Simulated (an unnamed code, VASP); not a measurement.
# BaMgAsF in VASP and in the unnamed code

```
Ba As Mg F
1.0
     4.41763    0.00000    0.00000
     0.00000    4.41763    0.00000
     0.00000    0.00000    9.68734
Ba As Mg F
2 2 2 2
Direct
  0.50000 0.00000 0.15474
  0.00000 0.50000 0.84526
  0.50000 0.00000 0.66135
  0.00000 0.50000 0.33865
  0.50000 0.50000 0.50000
  0.00000 0.00000 0.50000
  0.50000 0.50000 0.00000
  0.00000 0.00000 0.00000
```

Alike in both runs: functional PBE; k mesh 6 × 6 × 4; occupations gaussian, width 0.02 eV; no spin polarisation.

The unnamed code relaxed the structure, and its values are those at the end. VASP's run is a single point on that final structure, the one shown.

|  | VASP | unnamed code |
| --- | --- | --- |
| version | VASP 6.6.1 | unnamed code |
| potentials or method | VASP PAW PBE potentials, release 64 (Ba_sv, As_d, Mg_sv, F) | scalar-relativistic, plane waves, PAW |
| plane-wave cutoff (eV) | 840 | 420 |
| valence electrons in the cell | 84 | 84 |

|  | VASP | unnamed code | unnamed code less VASP |
| --- | --- | --- | --- |
| gap on the k mesh at the Fermi level (eV) | 1.55 | 1.57 | +0.017 |
| least direct gap on the mesh (eV) | 1.55 | 1.57 | +0.017 |
| pressure (GPa) | 0.5 | 0.0 | -0.52 |
| rms of the force components (eV/Å) | 0.034 | 0.000 | -0.0338 |

Neither program's run includes spin-orbit coupling.

How long it took:

|  | VASP | unnamed code |
| --- | --- | --- |
| wall time | not given | 59 s |
| run on | 1 core | 4 threads |
| processor | Intel Xeon Platinum 8259CL (Skylake/Cascade Lake) | Arm Neoverse V1 |
| launch command | `mpirun -np 1 vasp_std > vasp.out` | `dft run input.yaml --threads 4 --pin off --max-ram 10240MiB --backend cpu --events-out ev --progress --plain --runs-dir out` |

Each run was timed once on a host shared with other jobs, which can slow it. The unnamed code's time covers its whole relaxation, of 9 steps. The unnamed code was a development build.
